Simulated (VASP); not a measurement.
Input of a VASP 6.6.1 run:

File INCAR:

```
PREC = Accurate ; ENCUT = 520
EDIFF = 1E-8 ; ISMEAR = -1
SIGMA = 0.05 ; LREAL = F
LASPH = T ; NELM = 80
ALGO = Normal ; ISIF = 2
LWAVE = F ; LCHARG = F
GGA = PE ; LEFG = T
NBANDS = 26
```

The input KPOINTS:

```
regular mesh
0
Gamma
  9 9 6
```

File POSCAR:

```
CdTe
1.0
    3.1254100081     -3.1553030168      0.0000000000
    3.1254100081      3.1553030168      0.0000000000
    0.0000000000      0.0000000000      6.2101068761
Cd Te
2 2
Direct
    0.2770300000      0.7229700000      0.7500000000
    0.7229700000      0.2770300000      0.2500000000
    0.7661370000      0.2338630000      0.7500000000
    0.2338630000      0.7661370000      0.2500000000
```

Potentials or basis: VASP PAW PBE potentials, release 64 (Cd, Te).

Run with:

```sh
$ cat potpaw_PBE.64/Cd/POTCAR potpaw_PBE.64/Te/POTCAR > POTCAR
$ mpirun -np 1 vasp_std > vasp.out
```

Task: Predict the band gap on the k mesh.

Result: Zero (bands 18 and 19 overlap by 1.10 eV).

Task: What does it give for the largest force?

Result: 0.083 eV/Å.

Task: Predict the pressure.

Result: -2.4 GPa.

Stress tensor (GPa, compression positive):
```
-2.50  0.00  0.00
 0.00 -2.49  0.00
 0.00  0.00 -2.25
```

Caveat: without QUAD_EFG the Cq values of the log hold for a quadrupole moment of 1 mb, not for the nuclei; spin-orbit coupling is left out, which moves the levels of the heavy elements.

The VASP run behind this (4 atoms in its input) took 3.9 min of wall time on one MPI rank of AMD EPYC 9R14 (Zen 4). The host was shared with other jobs, which can slow a run.
